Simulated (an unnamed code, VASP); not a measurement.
**Two plane-wave programs on W**

INCAR

```
SYSTEM = W
ALGO = Fast
EDIFF = 1E-6
ENCUT = 520
GGA = PS
ISIF = 2
ISMEAR = 0
LASPH = .TRUE.
LCHARG = .FALSE.
LREAL = .FALSE.
LWAVE = .FALSE.
NBANDS = 13
NELM = 60
PREC = Accurate
SIGMA = 0.15
```

Contents of KPOINTS:

```
k-points
0
G
  20 20 20
  0 0 0
```

File POSCAR:

```
W
1.0
   -1.5573675000      1.5573675000      1.5973000000
    1.5573675000     -1.5573675000      1.5973000000
    1.5573675000      1.5573675000     -1.5973000000
W
1
Direct
    0.0000000000      0.0000000000      0.0000000000
```

Input for the unnamed code:

```yaml
crystal:
  lattice:
    - [-1.5573675, 1.5573675, 1.5973]
    - [1.5573675, -1.5573675, 1.5973]
    - [1.5573675, 1.5573675, -1.5973]
  atoms:
    - { symbol: W, position: [0.0, 0.0, 0.0] }
basis:
  ecutwfc: 420
kpoints:
  mp_grid: { grid: [20, 20, 20] }
hamiltonian:
  xc: pbesol
scf:
  occupations: { method: gaussian, width: 0.15 }
output:
  forces: true
  stress: true
  eigenvalues: true
  write_density: true
  write_potential: true
  elf: true
  volumetric_format: npy
```

Change from the starting cell: strain -0.025 along x and y, +0.000 along z, atoms carried along.

Alike in both runs: task single point; functional PBEsol; k mesh 20 × 20 × 20; occupations gaussian, width 0.15 eV; no spin polarisation.

```csv
,VASP,unnamed code
version,VASP 6.6.1,unnamed code
potentials or method,"VASP PAW PBE potentials, release 64 (W_sv)","scalar-relativistic, plane waves, PAW"
plane-wave cutoff (eV),520,420
valence electrons in the cell,14,14
```

|  | VASP | unnamed code | unnamed code less VASP |
| --- | --- | --- | --- |
| gap on the k mesh at the Fermi level (eV) | none | none | - |
| pressure (GPa) | 5.0 | 4.2 | -0.73 |
| traceless stress, the component that is largest in VASP (GPa) | -6.06 | -6.05 | +0.013 |

VASP's potentials were made for PBE, not for PBEsol. A gap of «none» marks a metal or a gap that the smearing closes.

Spin-orbit coupling is off throughout.

Run times:

|  | unnamed code | VASP |
| --- | --- | --- |
| wall time | 5.1 s | not given |
| run on | 1 thread | 1 core |
| processor | Intel Xeon Platinum 8488C (Sapphire Rapids) | Intel Xeon Platinum 8488C (Sapphire Rapids) |
| launch command | `dft run input.yaml --threads 1 --pin off --max-ram 2560MiB --backend cpu --events-out ev --progress --plain --runs-dir out` | `mpirun -np 1 vasp_std > vasp.out` |

Each run was timed once on a shared host, so it is rough. A run may also have computed things that aren't shown. The unnamed code was a development build.
